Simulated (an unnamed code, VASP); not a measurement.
**Si4Hg in VASP and in the unnamed code**

```xyz
5
Lattice="2.4555 -2.5589 0.0000 2.4555 2.5589 0.0000 0.0000 0.0000 7.5894" Properties=species:S:1:pos:R:3 pbc="T T T"
Si    1.2277    1.2795    6.3377
Si    1.2277   -1.2795    1.2517
Si    1.2277    1.2795    1.2517
Si    1.2277   -1.2795    6.3377
Hg    2.4555    0.0000    3.7947
```

Alike in both runs: task relaxation of cell and atoms; functional PBE; k mesh 10 × 10 × 6; occupations gaussian, width 0.1 eV; no spin polarisation.

```csv
,VASP,unnamed code
version,VASP 6.6.1,unnamed code
potentials or method,"VASP PAW PBE potentials, release 64 (Si, Hg)","scalar-relativistic, plane waves, PAW"
plane-wave cutoff (eV),500,420
valence electrons in the cell,28,36
```

|  | VASP | unnamed code | unnamed code less VASP |
| --- | --- | --- | --- |
| gap on the k mesh at the Fermi level, each at its own relaxed structure (eV) | none | none | - |
| relaxed volume (Å³/atom) | 19.27 | 19.21 | -0.066 |
| relaxed length of the cell vector where the two differ most in proportion (Å) | 7.722 | 7.689 | -0.0326 |

A gap of «none» marks a metal or a gap that the smearing closes. VASP's potentials hold 28 valence electrons a cell and the unnamed code's 36, so a difference there can come from the potentials and not from the codes.

Spin-orbit coupling is off throughout.

Wall times: PBE cell relaxation in the unnamed code, 87 s on one thread of Arm Neoverse V1. The times give a sense of scale, and aren't a controlled comparison. The hosts were shared with other jobs. The unnamed code was a development build.
